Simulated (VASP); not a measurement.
Write the native input for VASP 6.6.1 that does the following.

* Task: single point
* Functional: PBE
* Potentials or basis: VASP PAW PBE potentials, release 64 (N, Ga_d)
* Cutoff: 520 eV
* k mesh: 8 × 8 × 1
* Occupations: gaussian, width 0.05 eV
* Spin: no spin polarisation
* Dipole correction: yes
* Further INCAR settings: ALGO = Normal; EDIFF = 1e-06; NBANDS = 56

The structure of GaN lies in POSCAR:

```
GaN
1.0
    3.2162589128      0.0000000000      0.0000000000
    0.0000000000      3.2162589128      0.0000000000
    0.0000000000      0.0000000000     25.2340731927
N Ga
5 5
Direct
    0.0000000000      0.5000000000      0.2972171771
    0.5000000000      0.0000000000      0.3873428761
    0.0000000000      0.5000000000      0.4774685752
    0.5000000000      0.0000000000      0.5675942743
    0.0000000000      0.5000000000      0.6577199734
    0.5000000000      0.5000000000      0.3422800266
    0.0000000000      0.0000000000      0.4324057257
    0.5000000000      0.5000000000      0.5225314248
    0.0000000000      0.0000000000      0.6126571239
    0.5000000000      0.5000000000      0.7027828229
```

The input as run:

INCAR

```
SYSTEM = GaN
ALGO = Normal
DIPOL = 0.5 0.5 0.500
EDIFF = 1E-6
ENCUT = 520
GGA = PE
IDIPOL = 3
ISIF = 2
ISMEAR = 0
LASPH = .True.
LCHARG = .True.
LDIPOL = .True.
LELF = .True.
LREAL = .False.
LVACPOTAV = .True.
LVHAR = .True.
LWAVE = .False.
NBANDS = 56
NELM = 60
PREC = Accurate
SIGMA = 0.05
```

KPOINTS

```
k-points
0
Gamma
  8 8 1
  0 0 0
```

Potentials or basis: VASP PAW PBE potentials, release 64 (N, Ga_d).

Launch:

```bash
$ cat potpaw_PBE.64/N/POTCAR potpaw_PBE.64/Ga_d/POTCAR > POTCAR
$ mpirun -np 1 vasp_std > vasp.out
```

It gave:

- Largest force: 1.740 eV/Å
- Band gap on the k mesh: zero (filled and empty bands touch)

Run time: 6.6 min on 1 thread of Intel(R) Xeon(R) 6975P-C (Granite Rapids) (shared host), peak memory 0.48 GiB.
